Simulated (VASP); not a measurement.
Ra2BrN: single point with PBEsol

The system is Ra2BrN.

```
CELL_PARAMETERS angstrom
2.23101 1.28808 8.49898
-2.23101 1.28808 8.49898
0.00000 -2.57615 8.49898
ATOMIC_POSITIONS crystal
Ra 0.22866 0.22866 0.22866
Ra 0.77134 0.77134 0.77134
Br 0.00000 0.00000 0.00000
N 0.50000 0.50000 0.50000
```

- Program: VASP 6.6.1
- Task: single point
- Functional: PBEsol
- Potentials or basis: VASP PAW PBE potentials, release 64 (Ra_sv, Br, N)
- Cutoff: 520 eV
- k mesh: 6 × 6 × 6
- Occupations: gaussian, width 0.05 eV
- Spin: no spin polarisation

| Property | Result |
| --- | --- |
| Pressure | -4.7 GPa |
| Largest force | 0.347 eV/Å |
| Band gap on the k mesh | 0.32 eV (least direct gap 0.81 eV) |

Forces on the atoms (eV/Å):
```
Ra   0.000  0.000 -0.347
Ra   0.000  0.000  0.347
Br   0.000  0.000  0.000
N    0.000  0.000  0.000
```

Stress tensor (GPa, compression positive):
```
-4.62  0.00  0.00
 0.00 -4.62  0.00
 0.00  0.00 -4.86
```

Levels at points of the mesh, in eV from the valence-band top:
| k point | band 14 | band 15 | band 16 | band 17 | band 18 | band 19 |
| --- | --- | --- | --- | --- | --- | --- |
| (0.00, 0.00, 0.00) | -1.13 | -0.48 | -0.48 | 0.32 | 2.65 | 3.05 |
| (0.50, 0.00, 0.00) | -1.07 | -0.26 | -0.07 | 1.60 | 2.66 | 3.19 |
| (0.50, 0.50, 0.00) | -0.81 | -0.21 | 0.00 | 1.21 | 2.85 | 3.42 |
| (0.50, 0.50, 0.50) | -1.46 | -0.53 | -0.53 | 1.65 | 2.22 | 2.57 |

Run time: 9.9 min on 1 thread of Intel(R) Xeon(R) Platinum 8259CL CPU @ 2.50GHz (Skylake/Cascade Lake) (shared host), peak memory 0.72 GiB.

Caveat: the cell stands under tension; the PAW data sets were made with another functional, which shifts forces and pressure a little; spin-orbit coupling is left out, which moves the levels of the heavy elements. A k mesh can miss the band edges.
